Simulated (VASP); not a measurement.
# ScTi2O2 (P-3m1) in VASP: a series of runs

The runs below take ScTi2O2 through single point, with PBE.

Everything below comes from runs of VASP 6.6.1. Logs are shortened: lines on timing, memory, paths and dates and some standing lists are left out, and cuts for length are marked.

## Step 1: The cell of the first run

The structure is trigonal, space group P-3m1 (No. 164). The conventional cell has a = 3.024 Å, b = 3.024 Å, c = 7.549 Å, α = 90.00°, β = 90.00°, γ = 120.00°. Sc (site symmetry -3m) has 6 O at 2.16 Å within 2.9 Å. Ti (site symmetry 3m) has 3 O at 2.20 Å and 9 Ti at 2.91 to 3.02 Å and 3 Sc at 3.14 Å within 3.2 Å. Within 2.9 Å of O (site symmetry 3m) lie 3 Sc at 2.16 Å and 3 Ti at 2.20 Å.

## Step 2: Single point, PBE (atoms taken out)

Contents of INCAR:

```
SYSTEM = ScTi2O2
PREC     = Accurate       ! precision mode
ENCUT    = 520            ! plane-wave cutoff, eV
EDIFF    = 1E-7           ! SCF threshold, eV
ISMEAR   = 0              ! smearing method
SIGMA    = 0.1            ! smearing width, eV
LREAL    = .False.        ! projectors in reciprocal space
LASPH    = .True.         ! aspherical terms in the spheres
NELM     = 80             ! most SCF steps
ALGO     = Normal         ! electronic algorithm
ISIF     = 2              ! what is computed and relaxed
LWAVE    = .False.        ! write WAVECAR
LCHARG   = .False.        ! write CHGCAR
GGA      = PE             ! functional
NBANDS   = 32             ! bands
```

Contents of KPOINTS:

```
regular mesh
0
Gamma
  12 12 4
  0 0 0
```

Contents of POSCAR:

```
ScTi2O2
1.0
    3.0244754918      0.0000000000      0.0000000000
   -1.5122377459      2.6192726090      0.0000000000
    0.0000000000      0.0000000000      7.5491813153
Sc Ti O
1 2 2
Direct
    0.0000000000      0.0000000000      0.0000000000
    0.3333333333      0.6666666667      0.3461837274
    0.6666666667      0.3333333333      0.6538162726
    0.3333333333      0.6666666667      0.8311316741
    0.6666666667      0.3333333333      0.1688683259
```

Potentials or basis: VASP PAW PBE potentials, release 64 (Sc_sv, Ti_sv, O).

Launch:

```bash
$ cat potpaw_PBE.64/Sc_sv/POTCAR potpaw_PBE.64/Ti_sv/POTCAR potpaw_PBE.64/O/POTCAR > POTCAR
$ mpirun -np 1 vasp_std > vasp.out
```

OUTCAR:

```text
SYSTEM = ScTi2O2
   PREC = Accurate
   ENCUT = 520
   EDIFF = 1E-7
   ISMEAR = 0
   LREAL = .False.
   LASPH = .True.
   NELM = 80
   ISIF = 2
   GGA = PE

 ion  position               nearest neighbor table
   1  0.000  0.000  0.000-   4 2.16   5 2.16   4 2.16   5 2.16   5 2.16   4 2.16   2 3.14   3 3.14
                             2 3.14   3 3.14   2 3.14   3 3.14
   2  0.333  0.667  0.346-   5 2.20   5 2.20   5 2.20   3 2.91   3 2.91   3 2.91   1 3.14   1 3.14
                             1 3.14
   3  0.667  0.333  0.654-   4 2.20   4 2.20   4 2.20   2 2.91   2 2.91   2 2.91   1 3.14   1 3.14
                             1 3.14
   4  0.333  0.667  0.831-   1 2.16   1 2.16   1 2.16   3 2.20   3 2.20   3 2.20
   5  0.667  0.333  0.169-   1 2.16   1 2.16   1 2.16   2 2.20   2 2.20   2 2.20

  LATTYP: Found a hexagonal cell.
 ALAT       =     3.0244754918
 C/A-ratio  =     2.4960299185

  Lattice vectors:

 A1 = (   3.0244754918,   0.0000000000,   0.0000000000)
 A2 = (  -1.5122377459,   2.6192726090,   0.0000000000)
 A3 = (   0.0000000000,   0.0000000000,   7.5491813153)

Analysis of symmetry for initial positions (statically):
=====================================================================
 Subroutine PRICEL returns:
 Original cell was already a primitive cell.

 Routine SETGRP: Setting up the symmetry group for a
 hexagonal supercell.

 Subroutine GETGRP returns: Found 12 space group operations
 (whereof 12 operations were pure point group operations)
 out of a pool of 24 trial point group operations.

The static configuration has the point symmetry D_3d.

Analysis of symmetry for dynamics (positions and initial velocities):
=====================================================================
 Subroutine PRICEL returns:
 Original cell was already a primitive cell.

 Routine SETGRP: Setting up the symmetry group for a
 hexagonal supercell.

 Subroutine GETGRP returns: Found 12 space group operations
 (whereof 12 operations were pure point group operations)
 out of a pool of 24 trial point group operations.

The dynamic configuration has the point symmetry D_3d.

 Subroutine INISYM returns: Found 12 space group operations
 (whereof 12 operations are pure point group operations),
 and found     1 'primitive' translations

----------------------------------------------------------------------------------------

                                     Primitive cell

  volume of cell :      59.8041

  direct lattice vectors                    reciprocal lattice vectors
     3.024475492  0.000000000  0.000000000     0.330635842  0.190892692  0.000000000
    -1.512237746  2.619272609  0.000000000     0.000000000  0.381785384  0.000000000
     0.000000000  0.000000000  7.549181315     0.000000000  0.000000000  0.132464695

  length of vectors
     3.024475492  3.024475492  7.549181315     0.381785384  0.381785384  0.132464695

  position of ions in fractional coordinates (direct lattice)
     0.000000000  0.000000000  0.000000000
     0.333333333  0.666666667  0.346183727
     0.666666667  0.333333333  0.653816273
     0.333333333  0.666666667  0.831131674
     0.666666667  0.333333333  0.168868326

  ion indices of the primitive-cell ions
   primitive index   ion index
                 1           1
                 2           2
                 3           3
                 4           4
                 5           5

----------------------------------------------------------------------------------------

 KPOINTS: regular mesh

Automatic generation of k-mesh.
 Grid dimensions read from file:
 generate k-points for:   12   12    4

 Generating k-lattice:

  Cartesian coordinates                     Fractional coordinates (reciprocal lattice)
     0.027552987  0.015907724  0.000000000     0.083333333  0.000000000  0.000000000
     0.000000000  0.031815449  0.000000000     0.000000000  0.083333333  0.000000000
     0.000000000  0.000000000  0.033116174     0.000000000  0.000000000  0.250000000

  Length of vectors
     0.031815449  0.031815449  0.033116174

  Shift w.r.t. Gamma in fractional coordinates (k-lattice)
     0.000000000  0.000000000  0.000000000

 Subroutine IBZKPT returns following result:
 ===========================================

 Found     69 irreducible k-points:

 Following reciprocal coordinates:
            Coordinates               Weight
  0.000000  0.000000  0.000000      1.000000
  0.083333 -0.000000  0.000000      6.000000
  0.166667  0.000000  0.000000      6.000000
  0.250000 -0.000000  0.000000      6.000000
  0.333333  0.000000  0.000000      6.000000
  0.416667  0.000000  0.000000      6.000000
[... 16 lines left out ...]
  0.166667  0.000000  0.250000      6.000000
  0.000000  0.166667  0.250000      6.000000
 [... further k-points ...]
   k-points           NKPTS =     69   k-points in BZ     NKDIM =     69   number of bands    NBANDS=     32
   number of dos      NEDOS =    301   number of ions     NIONS =      5
   total plane-waves  NPLWV =  32256
   dimension x,y,z NGX =    24 NGY =   24 NGZ =   56
   dimension x,y,z NGXF=    48 NGYF=   48 NGZF=  112
   ions per type =               1   2   2
   NGX,Y,Z   is equivalent  to a cutoff of  13.19, 13.19, 12.33 a.u.
   NGXF,Y,Z  is equivalent  to a cutoff of  26.38, 26.38, 24.66 a.u.
 SYSTEM =  ScTi2O2
   PREC   = accura    normal or accurate (medium, high low for compatibility)
   ISTART =      0    job   : 0-new  1-cont  2-samecut
   ICHARG =      2    charge: 1-file 2-atom 10-const
   ISPIN  =      1    spin polarized calculation?
   LNONCOLLINEAR =      F non collinear calculations
   LSORBIT =      F    spin-orbit coupling
   LASPH  =      T    aspherical Exc in radial PAW
   ENCUT  =  520.0 eV  38.22 Ry    6.18 a.u.   5.62  5.62 14.04*2*pi/ulx,y,z
   NELM   =     80;   NELMIN=  2; NELMDL= -5     # of ELM steps
   EDIFF  = 0.1E-06   stopping-criterion for ELM
   LREAL  =      F    real-space projection
   EDIFFG = 0.1E-05   stopping-criterion for IOM
   NSW    =      0    number of steps for IOM
   IBRION =     -1    ionic relax: 0-MD 1-quasi-New 2-CG
   NFREE  =      0    steps in history (QN), initial steepest desc. (CG)
   ISIF   =      2    stress and relaxation
   ISYM   =      2    0-nonsym 1-usesym 2-fastsym
   POTIM  = 0.5000    time-step for ionic-motion
   TEBEG  =    0.0;   TEEND  =   0.0 temperature during run
   PSTRESS=    0.0 pullay stress
   NELECT =      47.0000    total number of electrons
   NUPDOWN=      -1.0000    fix difference up-down
   EMIN   =  10.00;   EMAX   =-10.00  energy-range for DOS
   EFERMI =   0.00;   METHOD = LEGACY
   ISMEAR =     0;   SIGMA  =   0.10  broadening in eV -4-tet -1-fermi 0-gaus
   EFERMI_NEDOS =   21; number of points for ismear=-14 and -15
   IALGO  =     38    algorithm
   IMIX   =      4    mixing-type and parameters
     AMIX     =   0.40;   BMIX     =  1.00
     AMIX_MAG =   1.60;   BMIX_MAG =  1.00
  volume/ion in A,a.u.               =      11.96        80.72
  Fermi-wavevector in a.u.,A,eV,Ry     =   1.510766  2.854934 31.054132  2.282414
  Thomas-Fermi vector in A             =   2.620912
   LORBIT       =      0    0 simple, 1 ext, 2 COOP (PROOUT), +10 PAW based schemes
   GGA     = PE    functional components
   LHFCALC =     F    Hartree Fock is set to
   AEXX    =    0.0000 exact exchange contribution
   IVDW    =     0    specifies the selected vdW correction
   LEPSILON=     F    determine dielectric tensor
   LRPA    =     F    only Hartree local field effects (RPA)
 non-spin polarized calculation
 Gauss-broadening in eV      SIGMA  =   0.10
  energy-cutoff  :      520.00
  volume of cell :       59.80
 maximum number of plane-waves:      1642
 NGX is ok and might be reduce to    24

 number of electron      47.0000004 magnetization

 Free energy of the ion-electron system (eV)
  ---------------------------------------------------
  ext. energy  EPLUGINS =         0.00000000
  ---------------------------------------------------
  free energy    TOTEN  =       -42.67150958 eV

  energy without entropy =      -42.65458290  energy(sigma->0) =      -42.66304624

 E-fermi :   9.0097     XC(G=0): -12.0591

 val. band max:        9.0081325926   @ k =   0.2500   0.2500   0.0000
 cond. band min:       9.0104167467   @ k =   0.4167   0.0833   0.2500
 fundamental gap:      0.0022841541
 Fermi energy:         9.0097123826

 k-point     1 :       0.0000    0.0000    0.0000
  band No.  band energies     occupation
      1     -48.0971      2.00000
      2     -48.0389      2.00000
      3     -41.2655      2.00000
      4     -24.5273      2.00000
      5     -24.2413      2.00000
      6     -24.1682      2.00000
[... 24 lines left out ...]
     31      10.7682      0.00000
     32      10.7682      0.00000

 k-point     2 :       0.0833   -0.0000    0.0000
  band No.  band energies     occupation
      1     -48.0927      2.00000
      2     -48.0362      2.00000
      3     -41.2575      2.00000
      4     -24.5179      2.00000
      5     -24.2599      2.00000
      6     -24.1754      2.00000
[... 24 lines left out ...]
     31      10.8483      0.00000
     32      10.9107      0.00000

 k-point     3 :       0.1667    0.0000    0.0000
  band No.  band energies     occupation
      1     -48.0804      2.00000
      2     -48.0290      2.00000
      3     -41.2355      2.00000
      4     -24.4921      2.00000
      5     -24.3202      2.00000
      6     -24.2215      2.00000
[... 24 lines left out ...]
     31      11.1253      0.00000
     32      11.2739      0.00000

 k-point     4 :       0.2500   -0.0000    0.0000
  band No.  band energies     occupation
      1     -48.0631      2.00000
      2     -48.0197      2.00000
      3     -41.2053      2.00000
      4     -24.4613      2.00000
      5     -24.4089      2.00000
      6     -24.3110      2.00000
[... 654 lines left out ...]
     31      10.8929      0.00000
     32      11.0143      0.00000

 k-point    23 :       0.1667    0.0000    0.2500
  band No.  band energies     occupation
      1     -48.0804      2.00000
      2     -48.0290      2.00000
      3     -41.2355      2.00000
      4     -24.4957      2.00000
      5     -24.3180      2.00000
      6     -24.2212      2.00000
[... 24 lines left out ...]
     31      11.0746      0.00000
     32      11.0961      0.00000

 k-point    24 :       0.0000    0.1667    0.2500
  band No.  band energies     occupation
      1     -48.0804      2.00000
      2     -48.0290      2.00000
      3     -41.2355      2.00000
      4     -24.4952      2.00000
      5     -24.3166      2.00000
      6     -24.2228      2.00000
[... 24 lines left out ...]
     31      11.0347      0.00000
     32      11.1947      0.00000

 [... further k-points ...]
[... 5 lines left out ...]
  --------------------------------------------------------------------------------------
  -------------------------------------------------------------------------------------
  Total        0.2382980      0.2382980      0.2485311      0.0000000     -0.0000000      0.0000000
  in kB        6.3841106      6.3841106      6.6582600      0.0000000     -0.0000000      0.0000000
  external PRESSURE =       6.4754938 kB  Pullay stress =       0.0000000 kB

 VOLUME and BASIS-vectors are now :
 -----------------------------------------------------------------------------
  energy-cutoff  :      520.00
  volume of cell :       59.80
      direct lattice vectors                 reciprocal lattice vectors
     3.024475492  0.000000000  0.000000000     0.330635842  0.190892692  0.000000000
    -1.512237746  2.619272609  0.000000000     0.000000000  0.381785384  0.000000000
     0.000000000  0.000000000  7.549181315     0.000000000  0.000000000  0.132464695

 POSITION                                       TOTAL-FORCE (eV/Angst)
 -----------------------------------------------------------------------------------
      0.00000      0.00000      0.00000         0.000000      0.000000      0.000000
     -0.00000      1.74618      2.61340        -0.000000      0.000000      0.035047
      1.51224      0.87309      4.93578         0.000000      0.000000     -0.035047
     -0.00000      1.74618      6.27436        -0.000000      0.000000     -0.057993
      1.51224      0.87309      1.27482         0.000000     -0.000000      0.057993
 -----------------------------------------------------------------------------------
    total drift:                                0.000000     -0.000000      0.000000

  FREE ENERGIE OF THE ION-ELECTRON SYSTEM (eV)
  ---------------------------------------------------
  free  energy   TOTEN  =       -42.6715095850 eV

  energy  without entropy=      -42.6545829006  energy(sigma->0) =      -42.66304624
```

Run time: 63 s. Hardware: 1 thread of Intel Xeon 6975P-C (Granite Rapids), shared host; peak memory 0.26 GiB.

Results:

- Free energy: -42.6715 eV
- Pressure: 0.6 GPa
- Largest force: 0.058 eV/Å
- Band gap on the k mesh: zero (an odd number of electrons rules out a gap without spin polarisation)

Forces in eV/Å, atoms in the order of the input:
```
Sc   0.000  0.000  0.000
Ti   0.000  0.000  0.035
Ti   0.000  0.000 -0.035
O    0.000  0.000 -0.058
O    0.000  0.000  0.058
```

Caveat: the cell differs from its parent crystal (atoms taken out).

[end of part 1 of 2]

The gap in the log of VASP goes by the Fermi energy; the results here count the filled bands.